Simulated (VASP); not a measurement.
PtSe2:

```
Pt Se
1.0
     3.72780    0.00000    0.00000
    -1.86390    3.22837    0.00000
     0.00000    0.00000    4.88036
Pt Se
1 2
Direct
  0.00000 0.00000 0.00000
  0.33333 0.66667 0.26021
  0.66667 0.33333 0.73979
```

This cell differs from its parent crystal: z stretched by -3 %.

* Program: VASP 6.6.1
* Task: relaxation of the atoms
* Functional: PBE
* Potentials or basis: VASP PAW PBE potentials, release 64 (Pt, Se)
* Cutoff: 520 eV
* k mesh: 14 × 14 × 9
* Occupations: fermi-dirac, width 0.05 eV
* Spin: no spin polarisation

At the start: pressure 7.9 GPa; volume 19.58 Å³/atom.

How do energy, volume and symmetry change on relaxing?

Over 3 steps the energy falls by 4.2 meV/atom at a fixed cell; space group P-3m1 (No. 164, to 0.1 Å) before and after.

Step by step:
```
step  energy change (eV)  largest force (eV/Å)  pressure (GPa)
   1              0.0000                0.4021            7.89
   2             -0.0107                0.1532            6.68
   3             -0.0126                0.0042            5.92
```

Final structure:
```
Pt Se
1.0
     3.72780    0.00000    0.00000
    -1.86390    3.22837    0.00000
     0.00000    0.00000    4.88036
Pt Se
1 2
Cartesian
  0.0000 0.0000 0.0000
  0.0000 2.1522 1.3020
  1.8639 1.0761 3.5783
```

Caveat: the cell differs from its parent crystal (z stretched by -3 %).

Run time: the PBE relaxation behind this (3 atoms in its input) took 1.9 min (wall time) on 4 MPI ranks of virtual AMD Turin. Command: `mpirun -np 4 vasp_std > vasp.out`. The host was shared, so the time is rough.
